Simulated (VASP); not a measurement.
# InPd (Pm-3m) in VASP: electric field gradients with LDA

Aim: the electric field gradients of InPd with LDA.

Program: VASP 6.6.1. These are calculated values, not measurements. Logs are shortened: lines on timing, memory, paths and dates and some standing lists are left out, and cuts for length are marked.

### 1 The cell of the first run

The structure is cubic, space group Pm-3m (No. 221). The conventional cell has a = 3.272 Å, b = 3.272 Å, c = 3.272 Å, α = 90.00°, β = 90.00°, γ = 90.00°. In (site symmetry m-3m) has 8 Pd at 2.83 Å and 6 In at 3.27 Å within 3.7 Å. Pd (site symmetry m-3m) has 8 In at 2.83 Å and 6 Pd at 3.27 Å within 3.7 Å.

### 2 Electric field gradients, LDA

Contents of INCAR:

```
PREC     = Accurate       # precision mode
ENCUT    = 520            # plane-wave cutoff, eV
EDIFF    = 1E-8           # SCF threshold, eV
ISMEAR   = -1             # smearing method
SIGMA    = 0.03           # smearing width, eV
LREAL    = F              # projectors in reciprocal space
LASPH    = T              # aspherical terms in the spheres
NELM     = 100            # most SCF steps
ALGO     = Normal         # electronic algorithm
ISIF     = 2              # what is computed and relaxed
LWAVE    = F              # write WAVECAR
LCHARG   = F              # write CHGCAR
GGA      = CA             # functional
LEFG     = T            
NBANDS   = 18             # bands
```

Contents of KPOINTS:

```
Automatic mesh
0
Gamma
  13 13 13
```

Contents of POSCAR:

```
InPd
1.0
    3.2718847800      0.0000000000      0.0000000000
    0.0000000000      3.2718847800      0.0000000000
    0.0000000000      0.0000000000      3.2718847800
In Pd
1 1
Direct
    0.0000000000      0.0000000000      0.0000000000
    0.5000000000      0.5000000000      0.5000000000
```

Potentials or basis: VASP PAW LDA potentials, release 64 (In_d, Pd).

Launch:

```bash
$ cat potpaw_LDA.64/In_d/POTCAR potpaw_LDA.64/Pd/POTCAR > POTCAR
$ mpirun -np 1 vasp_std > vasp.out
```

OUTCAR:

```text
PREC = Accurate
   ENCUT = 520
   EDIFF = 1E-8
   ISMEAR = -1
   LREAL = F
   LASPH = T
   NELM = 100
   ISIF = 2
   GGA = CA

 ion  position               nearest neighbor table
   1  0.000  0.000  0.000-   2 2.83   2 2.83   2 2.83   2 2.83   2 2.83   2 2.83   2 2.83   2 2.83

   2  0.500  0.500  0.500-   1 2.83   1 2.83   1 2.83   1 2.83   1 2.83   1 2.83   1 2.83   1 2.83

  LATTYP: Found a simple cubic cell.
 ALAT       =     3.2718847800

  Lattice vectors:

 A1 = (   3.2718847800,   0.0000000000,   0.0000000000)
 A2 = (   0.0000000000,   3.2718847800,   0.0000000000)
 A3 = (   0.0000000000,   0.0000000000,   3.2718847800)

Analysis of symmetry for initial positions (statically):
=====================================================================
 Subroutine PRICEL returns:
 Original cell was already a primitive cell.

 Routine SETGRP: Setting up the symmetry group for a
 simple cubic supercell.

 Subroutine GETGRP returns: Found 48 space group operations
 (whereof 48 operations were pure point group operations)
 out of a pool of 48 trial point group operations.

The static configuration has the point symmetry O_h .

Analysis of symmetry for dynamics (positions and initial velocities):
=====================================================================
 Subroutine PRICEL returns:
 Original cell was already a primitive cell.

 Routine SETGRP: Setting up the symmetry group for a
 simple cubic supercell.

 Subroutine GETGRP returns: Found 48 space group operations
 (whereof 48 operations were pure point group operations)
 out of a pool of 48 trial point group operations.

The dynamic configuration has the point symmetry O_h .

 Subroutine INISYM returns: Found 48 space group operations
 (whereof 48 operations are pure point group operations),
 and found     1 'primitive' translations

----------------------------------------------------------------------------------------

                                     Primitive cell

  volume of cell :      35.0263

  direct lattice vectors                    reciprocal lattice vectors
     3.271884780  0.000000000  0.000000000     0.305634234  0.000000000  0.000000000
     0.000000000  3.271884780  0.000000000     0.000000000  0.305634234  0.000000000
[... 125 lines left out ...]
  ---------------------------------------------------
  ext. energy  EPLUGINS =         0.00000000
  ---------------------------------------------------
  free energy    TOTEN  =       -10.76412043 eV

  energy without entropy =      -10.76097951  energy(sigma->0) =      -10.76254997

 E-fermi :  10.2821     XC(G=0): -12.5385

 val. band max:       10.2581651304   @ k =   0.3077   0.1538   0.0000
 cond. band min:      10.3131381948   @ k =   0.3846   0.3077   0.1538
 fundamental gap:      0.0549730644
 Fermi energy:        10.2820877551

 k-point     1 :       0.0000    0.0000    0.0000
  band No.  band energies     occupation
      1      -4.6434      2.00000
      2      -4.6434      2.00000
      3      -4.2311      2.00000
      4      -4.2311      2.00000
      5      -4.2311      2.00000
      6       0.1169      2.00000
[... 481 lines left out ...]
      5      -4.1698      2.00000
      6       3.3732      2.00000
[... 10 lines left out ...]
     17      22.4927      0.00000
     18      23.2809      0.00000

 [... further k-points ...]

------------------------ aborting loop because EDIFF is reached ----------------------------------------

  FORCE on cell =-STRESS in cart. coord.  units (eV):
  Direction    XX          YY          ZZ          XY          YZ          ZX
  --------------------------------------------------------------------------------------
  -------------------------------------------------------------------------------------
  Total       -1.4338617     -1.4338617     -1.4338617      0.0000000      0.0000000      0.0000000
  in kB      -65.5879185    -65.5879185    -65.5879185      0.0000000      0.0000000      0.0000000
  external PRESSURE =     -65.5879185 kB  Pullay stress =       0.0000000 kB

 VOLUME and BASIS-vectors are now :
 -----------------------------------------------------------------------------
  energy-cutoff  :      520.00
  volume of cell :       35.03
      direct lattice vectors                 reciprocal lattice vectors
     3.271884780  0.000000000  0.000000000     0.305634234  0.000000000  0.000000000
     0.000000000  3.271884780  0.000000000     0.000000000  0.305634234  0.000000000
     0.000000000  0.000000000  3.271884780     0.000000000  0.000000000  0.305634234

 POSITION                                       TOTAL-FORCE (eV/Angst)
 -----------------------------------------------------------------------------------
      0.00000      0.00000      0.00000         0.000000      0.000000      0.000000
      1.63594      1.63594      1.63594         0.000000      0.000000      0.000000
 -----------------------------------------------------------------------------------
    total drift:                                0.000000      0.000000     -0.000000

  FREE ENERGIE OF THE ION-ELECTRON SYSTEM (eV)
  ---------------------------------------------------
  free  energy   TOTEN  =       -10.7641204286 eV

  energy  without entropy=      -10.7609795117  energy(sigma->0) =      -10.76254997

 Electric field gradients (V/A^2)
---------------------------------------------------------------------
 ion       V_xx      V_yy      V_zz      V_xy      V_xz      V_yz
---------------------------------------------------------------------
   1       0.000     0.000     0.000     0.000     0.000     0.000
   2       0.000     0.000    -0.000     0.000     0.000     0.000
---------------------------------------------------------------------

 Electric field gradients after diagonalization (V/A^2)
 (convention: |V_zz| > |V_xx| > |V_yy|)
----------------------------------------------------------------------
 ion       V_xx      V_yy      V_zz     asymmetry (V_yy - V_xx)/ V_zz
----------------------------------------------------------------------
   1       0.000     0.000     0.000      -0.078
   2      -0.000     0.000     0.000       1.764
----------------------------------------------------------------------

           NMR quadrupolar parameters

 Cq : quadrupolar parameter    Cq=e*Q*V_zz/h
 eta: asymmetry parameters     (V_yy - V_xx)/ V_zz
 Q  : nuclear electric quadrupole moment in mb (millibarn)
----------------------------------------------------------------------
 ion       Cq(MHz)       eta       Q (mb)
----------------------------------------------------------------------
   1       0.000      -0.078       1.000
   2       0.000       1.764       1.000
----------------------------------------------------------------------
```

OSZICAR:

```text
N       E                     dE             d eps       ncg     rms          rms(c)
DAV:   1     0.168535312525E+03    0.16854E+03   -0.11079E+04  3090   0.167E+03
DAV:   2    -0.162758486265E+01   -0.17016E+03   -0.16292E+03  3094   0.370E+02
DAV:   3    -0.108007423447E+02   -0.91732E+01   -0.90818E+01  3386   0.901E+01
DAV:   4    -0.110082115110E+02   -0.20747E+00   -0.20732E+00  3610   0.122E+01
DAV:   5    -0.110179844749E+02   -0.97730E-02   -0.97725E-02  4140   0.262E+00    0.673E+00
DAV:   6    -0.108165941099E+02    0.20139E+00   -0.47067E-01  3366   0.880E+00    0.312E+00
DAV:   7    -0.107753683485E+02    0.41226E-01   -0.64812E-02  3990   0.454E+00    0.152E+00
DAV:   8    -0.107652206498E+02    0.10148E-01   -0.24703E-02  3460   0.131E+00    0.396E-01
DAV:   9    -0.107641670412E+02    0.10536E-02   -0.18049E-03  3984   0.703E-01    0.952E-02
DAV:  10    -0.107641233023E+02    0.43739E-04   -0.36255E-05  4370   0.848E-02    0.385E-02
DAV:  11    -0.107641204726E+02    0.28297E-05   -0.41305E-06  3622   0.179E-02    0.117E-02
DAV:  12    -0.107641204304E+02    0.42171E-07   -0.24046E-07  3632   0.453E-03    0.655E-03
DAV:  13    -0.107641204286E+02    0.18531E-08   -0.14438E-08  2596   0.145E-03
   1 F= -.10764120E+02 E0= -.10762550E+02  d E =-.314092E-02
```

stdout:

```text
POSCAR found type information on POSCAR InPd
 POSCAR found :  2 types and       2 ions
 scaLAPACK will be used
 LDA part: xc-table for (Slater(with rela. corr.)+CA(PZ))
 , standard interpolation
 POSCAR, INCAR and KPOINTS ok, starting setup
 FFT: planning ... GRIDC
 FFT: planning ... GRID_SOFT
 FFT: planning ... GRID
 WAVECAR not read
 entering main loop
ion   1

ion   2
```

Wall time 38 s (1 thread of Intel Xeon Platinum 8259CL at 2.50GHz (Skylake/Cascade Lake), shared host); peak memory 0.17 GiB.

Results:

- Free energy: -10.7641 eV
- Pressure: -6.6 GPa
- Band gap on the k mesh: zero (an odd number of electrons rules out a gap without spin polarisation)
- Largest electric field gradient by atom: under 0.05 V/Å² on every atom

Caveat: the cell stands under tension; spin-orbit coupling is left out, which moves the levels of the heavy elements.

The gap in the log of VASP goes by the Fermi energy; the results here count the filled bands.